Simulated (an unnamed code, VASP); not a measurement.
BP: VASP beside the unnamed code

```
B P
1.0
     3.14846    0.00000    0.00000
    -1.57423    2.72664    0.00000
     0.00000    0.00000   18.20000
B P
1 1
Direct
  0.33333 0.66667 0.60778
  0.66667 0.33333 0.60763
```

Alike in both runs: task single point; functional PBE; dispersion D3(BJ); k mesh 12 × 12 × 1; occupations gaussian, width 0.04 eV; no spin polarisation.

|  | VASP | unnamed code |
| --- | --- | --- |
| version | VASP 6.6.1 | unnamed code |
| potentials or method | VASP PAW PBE potentials, release 64 (B, P), cutoff 420 eV | scalar-relativistic, plane waves, PAW |
| valence electrons in the cell | 8 | 8 |

|  | VASP | unnamed code | unnamed code less VASP |
| --- | --- | --- | --- |
| gap on the k mesh at the Fermi level (eV) | 0.84 | 0.83 | -0.014 |
| least direct gap on the mesh (eV) | 0.84 | 0.83 | -0.014 |
| rms of the force components (eV/Å) | 0.004 | 0.004 | 0.0000 |

Atom by atom the forces differ by 0.000 eV/Å (rms over components). The unnamed code's warnings: xc potential rough in thin density.

How long it took:

- unnamed code: 1.5 s of wall time on 2 threads of an AMD EPYC 7R43 (Zen 3), started by `dft run input.yaml --threads 2 --pin off --max-ram 5120MiB --backend cpu --events-out ev --progress --plain --runs-dir out`.

Each run was timed once on a host shared with other jobs, which can slow it. A run may also have computed things that aren't shown. The unnamed code was a development build. These times show the scale of the cost.
